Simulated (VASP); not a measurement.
Sb2PdN4: single point with r2SCAN+rVV10

Crystal: Sb2PdN4.

```
Sb Pd N
1.0
    -2.99699    2.99699    3.04578
     2.99699   -2.99699    3.04578
     2.99699    2.99699   -3.04578
Sb Pd N
2 1 4
Direct
  0.50000 0.00000 0.50000
  0.00000 0.50000 0.50000
  0.00000 0.00000 0.00000
  0.77179 0.22820 0.00000
  0.22821 0.22821 0.45641
  0.22820 0.77179 0.00000
  0.77180 0.77180 0.54359
```

```json
{
 "Program": "VASP 6.6.1",
 "Task": "single point",
 "Functional": "r2SCAN",
 "Dispersion": "rVV10",
 "Potentials or basis": "VASP PAW PBE potentials, release 64 (Sb, Pd, N)",
 "Cutoff": "520 eV",
 "k mesh": "8 × 8 × 8",
 "Occupations": "fermi-dirac, width 0.03 eV",
 "Spin": "no spin polarisation"
}
```

```
Pressure               : 0.6 GPa
Band gap on the k mesh : zero (bands 20 and 21 overlap by 1.43 eV)
```

Stress tensor (GPa, compression positive):
```
0.81 0.00 0.00
0.00 0.81 0.00
0.00 0.00 0.05
```

Levels at points of the mesh, in eV from the Fermi level:
```
           k point  band 16  band 17  band 18  band 19  band 20  band 21  band 22  band 23  band 24  band 25
(0.00, 0.00, 0.00)    -1.63    -1.63    -1.42    -1.28    -0.72    -0.72    -0.02     4.76     5.49     5.62
(0.50, 0.00, 0.00)    -2.07    -1.37    -1.12    -1.06    -0.05     0.05     0.45     2.93     3.02     3.93
(0.50, 0.50, 0.00)    -2.00    -1.76    -1.67    -0.42     0.44     0.52     0.96     2.83     3.09     5.42
(0.50, 0.50, 0.50)    -1.89    -1.53    -1.41    -1.41     0.70     0.82     0.82     2.77     3.93     3.93
```

Wall time 30 min on 1 thread of AMD EPYC 7571 (shared host), peak memory 0.57 GiB.

Caveat: the PAW data sets were made with another functional, which shifts forces and pressure a little; spin-orbit coupling is left out, which moves the levels of the heavy elements.
